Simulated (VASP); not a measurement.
# Cr (Im-3m) in VASP: notebook

Cr is run at these levels: PBE; tasks: single point.

Program: VASP 6.6.1. These are calculated values, not measurements. Logs are shortened: lines on timing, memory, paths and dates and some standing lists are left out, and cuts for length are marked.

### 1 The cell of the first run

The structure is cubic, space group Im-3m (No. 229). Conventional cell: a = 2.829 Å, b = 2.829 Å, c = 2.829 Å, α = 90.00°, β = 90.00°, γ = 90.00°. Within 3.2 Å of Cr (site symmetry m-3m) lie 14 Cr at 2.45 to 2.83 Å.

### 2 Single point, PBE (volume scaled by 0.980)

INCAR

```
  ALGO = Normal
  EDIFF = 1E-7
  ENCUT = 520
  GGA = PE
  ISIF = 2
  ISMEAR = 0
  LASPH = T
  LCHARG = T
  LELF = T
  LREAL = F
  LVHAR = T
  LWAVE = F
  NBANDS = 12
  NELM = 80
  PREC = Accurate
  SIGMA = 0.05
```

KPOINTS

```
k-points
0
Gamma
  22 22 22
```

POSCAR

```
Cr
1.0
   -1.4145522798      1.4145522798      1.4145522798
    1.4145522798     -1.4145522798      1.4145522798
    1.4145522798      1.4145522798     -1.4145522798
Cr
1
Direct
    0.0000000000      0.0000000000      0.0000000000
```

Potentials or basis: VASP PAW PBE potentials, release 64 (Cr_pv).

Launch:

```console
cat potpaw_PBE.64/Cr_pv/POTCAR > POTCAR
mpirun -np 1 vasp_std > vasp.out
```

OUTCAR:

```text
EDIFF = 1E-7
   ENCUT = 520
   GGA = PE
   ISIF = 2
   ISMEAR = 0
   LASPH = T
   LREAL = F
   NELM = 80
   PREC = Accurate

 ion  position               nearest neighbor table
   1  0.000  0.000  0.000-

  LATTYP: Found a body centered cubic cell.
 ALAT       =     2.8291045596

  Lattice vectors:

 A1 = (  -1.4145522798,   1.4145522798,   1.4145522798)
 A2 = (   1.4145522798,  -1.4145522798,   1.4145522798)
 A3 = (   1.4145522798,   1.4145522798,  -1.4145522798)

Analysis of symmetry for initial positions (statically):
=====================================================================
 Subroutine PRICEL returns:
 Original cell was already a primitive cell.

 Routine SETGRP: Setting up the symmetry group for a
 body centered cubic supercell.

 Subroutine GETGRP returns: Found 48 space group operations
 (whereof 48 operations were pure point group operations)
 out of a pool of 48 trial point group operations.

The static configuration has the point symmetry O_h .

Analysis of symmetry for dynamics (positions and initial velocities):
=====================================================================
 Subroutine PRICEL returns:
 Original cell was already a primitive cell.

 Routine SETGRP: Setting up the symmetry group for a
 body centered cubic supercell.

 Subroutine GETGRP returns: Found 48 space group operations
 (whereof 48 operations were pure point group operations)
 out of a pool of 48 trial point group operations.

The dynamic configuration has the point symmetry O_h .

 Subroutine INISYM returns: Found 48 space group operations
 (whereof 48 operations are pure point group operations),
 and found     1 'primitive' translations

----------------------------------------------------------------------------------------

                                     Primitive cell

  volume of cell :      11.3218

  direct lattice vectors                    reciprocal lattice vectors
    -1.414552280  1.414552280  1.414552280     0.000000000  0.353468732  0.353468732
     1.414552280 -1.414552280  1.414552280     0.353468732  0.000000000  0.353468732
     1.414552280  1.414552280 -1.414552280     0.353468732  0.353468732  0.000000000

  length of vectors
     2.450076419  2.450076419  2.450076419     0.499880274  0.499880274  0.499880274

  position of ions in fractional coordinates (direct lattice)
     0.000000000  0.000000000  0.000000000

  ion indices of the primitive-cell ions
   primitive index   ion index
                 1           1

----------------------------------------------------------------------------------------

 KPOINTS: k-points

Automatic generation of k-mesh.
 Grid dimensions read from file:
 generate k-points for:   22   22   22

 Generating k-lattice:

  Cartesian coordinates                     Fractional coordinates (reciprocal lattice)
     0.000000000  0.016066761  0.016066761     0.045454545  0.000000000  0.000000000
     0.016066761  0.000000000  0.016066761     0.000000000  0.045454545  0.000000000
     0.016066761  0.016066761  0.000000000     0.000000000  0.000000000  0.045454545

  Length of vectors
     0.022721831  0.022721831  0.022721831

  Shift w.r.t. Gamma in fractional coordinates (k-lattice)
     0.000000000  0.000000000  0.000000000

 Subroutine IBZKPT returns following result:
 ===========================================

 Found    328 irreducible k-points:

 Following reciprocal coordinates:
            Coordinates               Weight
  0.000000  0.000000  0.000000      1.000000
  0.045455  0.000000  0.000000     12.000000
  0.090909  0.000000  0.000000     12.000000
  0.136364  0.000000  0.000000     12.000000
  0.181818  0.000000  0.000000     12.000000
  0.227273  0.000000  0.000000     12.000000
[... 16 lines left out ...]
  0.090909  0.090909  0.000000     24.000000
  0.136364  0.090909  0.000000     48.000000
 [... further k-points ...]
   k-points           NKPTS =    328   k-points in BZ     NKDIM =    328   number of bands    NBANDS=     12
   number of dos      NEDOS =    301   number of ions     NIONS =      1
   total plane-waves  NPLWV =   5832
   dimension x,y,z NGX =    18 NGY =   18 NGZ =   18
   dimension x,y,z NGXF=    36 NGYF=   36 NGZF=   36
   ions per type =               1
   NGX,Y,Z   is equivalent  to a cutoff of  12.21, 12.21, 12.21 a.u.
   NGXF,Y,Z  is equivalent  to a cutoff of  24.43, 24.43, 24.43 a.u.
 SYSTEM =  unknown system
   PREC   = accura    normal or accurate (medium, high low for compatibility)
   ISTART =      0    job   : 0-new  1-cont  2-samecut
   ICHARG =      2    charge: 1-file 2-atom 10-const
   ISPIN  =      1    spin polarized calculation?
   LNONCOLLINEAR =      F non collinear calculations
   LSORBIT =      F    spin-orbit coupling
   LASPH  =      T    aspherical Exc in radial PAW
   ENCUT  =  520.0 eV  38.22 Ry    6.18 a.u.   4.56  4.56  4.56*2*pi/ulx,y,z
   NELM   =     80;   NELMIN=  2; NELMDL= -5     # of ELM steps
   EDIFF  = 0.1E-06   stopping-criterion for ELM
   LREAL  =      F    real-space projection
   EDIFFG = 0.1E-05   stopping-criterion for IOM
   NSW    =      0    number of steps for IOM
   IBRION =     -1    ionic relax: 0-MD 1-quasi-New 2-CG
   NFREE  =      0    steps in history (QN), initial steepest desc. (CG)
   ISIF   =      2    stress and relaxation
   ISYM   =      2    0-nonsym 1-usesym 2-fastsym
   POTIM  = 0.5000    time-step for ionic-motion
   TEBEG  =    0.0;   TEEND  =   0.0 temperature during run
   PSTRESS=    0.0 pullay stress
   NELECT =      12.0000    total number of electrons
   NUPDOWN=      -1.0000    fix difference up-down
   EMIN   =  10.00;   EMAX   =-10.00  energy-range for DOS
   EFERMI =   0.00;   METHOD = LEGACY
   ISMEAR =     0;   SIGMA  =   0.05  broadening in eV -4-tet -1-fermi 0-gaus
   EFERMI_NEDOS =   21; number of points for ismear=-14 and -15
   IALGO  =     38    algorithm
   IMIX   =      4    mixing-type and parameters
     AMIX     =   0.40;   BMIX     =  1.00
     AMIX_MAG =   1.60;   BMIX_MAG =  1.00
  volume/ion in A,a.u.               =      11.32        76.40
  Fermi-wavevector in a.u.,A,eV,Ry     =   1.669153  3.154243 37.906825  2.786073
  Thomas-Fermi vector in A             =   2.754876
   LORBIT       =      0    0 simple, 1 ext, 2 COOP (PROOUT), +10 PAW based schemes
   GGA     = PE    functional components
   LHFCALC =     F    Hartree Fock is set to
   AEXX    =    0.0000 exact exchange contribution
   IVDW    =     0    specifies the selected vdW correction
   LEPSILON=     F    determine dielectric tensor
   LRPA    =     F    only Hartree local field effects (RPA)
 non-spin polarized calculation
 Gauss-broadening in eV      SIGMA  =   0.05
  energy-cutoff  :      520.00
  volume of cell :       11.32
 maximum number of plane-waves:       321
   NGX =  9   NGY =  9   NGZ =  9

 number of electron      12.0000007 magnetization

 Free energy of the ion-electron system (eV)
  ---------------------------------------------------
  ext. energy  EPLUGINS =         0.00000000
  ---------------------------------------------------
  free energy    TOTEN  =        -9.51133686 eV

  energy without entropy =       -9.50995327  energy(sigma->0) =       -9.51064506

 E-fermi :  11.2682     XC(G=0): -13.7908

 val. band max:       11.2639626304   @ k =  -0.1818   0.2727   0.0909
 cond. band min:      11.2697739828   @ k =  -0.2727   0.3182   0.1364
 fundamental gap:      0.0058113524
 Fermi energy:        11.2681799011

 k-point     1 :       0.0000    0.0000    0.0000
  band No.  band energies     occupation
      1     -31.4400      2.00000
      2     -31.4400      2.00000
      3     -31.4400      2.00000
      4       3.3325      2.00000
      5      10.3224      2.00000
      6      10.3224      2.00000
      7      10.3224      2.00000
      8      12.4297      0.00000
      9      12.4297      0.00000
     10      18.3767      0.00000
     11      33.7200      0.00000
     12      33.7200      0.00000

 k-point     2 :       0.0455    0.0000    0.0000
  band No.  band energies     occupation
      1     -31.4607      2.00000
      2     -31.4463      2.00000
      3     -31.4401      2.00000
      4       3.4253      2.00000
      5      10.2858      2.00000
      6      10.3169      2.00000
      7      10.3857      2.00000
      8      12.3876      0.00000
      9      12.4322      0.00000
     10      18.3766      0.00000
     11      33.5130      0.00000
     12      33.6997      0.00000

 k-point     3 :       0.0909    0.0000    0.0000
  band No.  band energies     occupation
      1     -31.5210      2.00000
      2     -31.4647      2.00000
      3     -31.4405      2.00000
      4       3.6985      2.00000
      5      10.1804      2.00000
      6      10.2931      2.00000
      7      10.5731      2.00000
      8      12.2798      0.00000
      9      12.4404      0.00000
     10      18.3765      0.00000
     11      32.9108      0.00000
     12      33.5898      0.00000
[... 286 lines left out ...]
 k-point    23 :       0.0909    0.0909    0.0000
  band No.  band energies     occupation
      1     -31.6678      2.00000
      2     -31.4922      2.00000
      3     -31.4598      2.00000
      4       4.3889      2.00000
      5       9.9971      2.00000
      6      10.0849      2.00000
      7      11.0977      2.00000
      8      12.0588      0.00000
      9      12.5067      0.00000
     10      18.3764      0.00000
     11      31.6432      0.00000
     12      32.7272      0.00000

 k-point    24 :       0.1364    0.0909    0.0000
  band No.  band energies     occupation
      1     -31.7777      2.00000
      2     -31.5269      2.00000
      3     -31.4660      2.00000
      4       4.9435      2.00000
      5       9.8144      2.00000
      6       9.9478      2.00000
      7      11.5246      0.00000
      8      11.9670      0.00000
      9      12.5648      0.00000
     10      18.3763      0.00000
     11      30.5816      0.00000
     12      31.9252      0.00000

 [... further k-points ...]
[... 5 lines left out ...]
  --------------------------------------------------------------------------------------
  -------------------------------------------------------------------------------------
  Total        0.3476380      0.3476380      0.3476380      0.0000000      0.0000000      0.0000000
  in kB       49.1949903     49.1949903     49.1949903      0.0000000      0.0000000      0.0000000
  external PRESSURE =      49.1949903 kB  Pullay stress =       0.0000000 kB

 VOLUME and BASIS-vectors are now :
 -----------------------------------------------------------------------------
  energy-cutoff  :      520.00
  volume of cell :       11.32
      direct lattice vectors                 reciprocal lattice vectors
    -1.414552280  1.414552280  1.414552280     0.000000000  0.353468732  0.353468732
     1.414552280 -1.414552280  1.414552280     0.353468732  0.000000000  0.353468732
     1.414552280  1.414552280 -1.414552280     0.353468732  0.353468732  0.000000000

 POSITION                                       TOTAL-FORCE (eV/Angst)
 -----------------------------------------------------------------------------------
      0.00000      0.00000      0.00000         0.000000      0.000000     -0.000000
 -----------------------------------------------------------------------------------
    total drift:                                0.000000      0.000000      0.000000

  FREE ENERGIE OF THE ION-ELECTRON SYSTEM (eV)
  ---------------------------------------------------
  free  energy   TOTEN  =        -9.5113368619 eV

  energy  without entropy=       -9.5099532676  energy(sigma->0) =       -9.51064506
```

Wall time 14 s (1 thread of Intel Xeon 6975P-C (Granite Rapids), shared host); peak memory 0.15 GiB.

What came out:

```
Free energy            : -9.5113 eV
Pressure               : 4.9 GPa
Band gap on the k mesh : zero (band 6 reaches 13.77 eV, above the bottom of band 7 at 10.32 eV)
```

Levels at points of the mesh, in eV from the Fermi level:
```csv
k point,band 3,band 4,band 5,band 6,band 7,band 8,band 9,band 10
"(0.00, 0.00, 0.00)",-42.71,-7.94,-0.95,-0.95,-0.95,1.16,1.16,7.11
"(0.50, 0.00, 0.00)",-42.72,-4.54,-2.54,1.16,1.17,1.51,2.91,7.10
"(0.50, 0.50, 0.50)",-43.38,-4.45,-4.45,2.50,2.50,2.50,7.11,10.79
```

Caveat: the cell differs from its parent crystal (volume scaled by 0.980); the run has no spin polarisation. Spin polarisation is off, so any magnetic state and its effect on volume and gap are missing.

### 3 Single point, PBE

This run uses another cell than the first one, of 11.55 Å³/atom, 1.020 times its volume.

INCAR

```
ALGO     = Normal         # electronic algorithm
EDIFF    = 1E-6           # SCF threshold, eV
ENCUT    = 520            # plane-wave cutoff, eV
GGA      = PE             # functional
ISIF     = 2              # what is computed and relaxed
ISMEAR   = 0              # smearing method
LASPH    = T              # aspherical terms in the spheres
LCHARG   = F              # write CHGCAR
LREAL    = F              # projectors in reciprocal space
LWAVE    = F              # write WAVECAR
NBANDS   = 12             # bands
NELM     = 100            # most SCF steps
PREC     = Accurate       # precision mode
SIGMA    = 0.05           # smearing width, eV
```

KPOINTS is that of step 2.

POSCAR

```
Cr
1.0
   -1.4241103554      1.4241103554      1.4241103554
    1.4241103554     -1.4241103554      1.4241103554
    1.4241103554      1.4241103554     -1.4241103554
Cr
1
Direct
    0.0000000000      0.0000000000      0.0000000000
```

Potentials or basis: VASP PAW PBE potentials, release 64 (Cr_pv).

Launch:

```console
cat potpaw_PBE.64/Cr_pv/POTCAR > POTCAR
mpirun -np 1 vasp_std > vasp.out
```

Run time: 15 s. Hardware: 1 thread of Intel Xeon 6975P-C (Granite Rapids), shared host; peak memory 0.15 GiB.

Results (log left out):

- Free energy: -9.5146 eV
- Pressure: -0.5 GPa
- Band gap on the k mesh: zero (band 6 reaches 13.41 eV, above the bottom of band 7 at 10.06 eV)

Levels at points of the mesh, in eV from the Fermi level:
```csv
k point,band 3,band 4,band 5,band 6,band 7,band 8,band 9,band 10
"(0.00, 0.00, 0.00)",-42.73,-7.86,-0.92,-0.92,-0.92,1.14,1.14,7.10
"(0.50, 0.00, 0.00)",-42.74,-4.43,-2.46,1.11,1.13,1.48,2.83,7.09
"(0.50, 0.50, 0.50)",-43.36,-4.31,-4.31,2.44,2.44,2.44,7.09,10.60
```

Caveat: the run has no spin polarisation. Spin polarisation is off, so any magnetic state and its effect on volume and gap are missing.
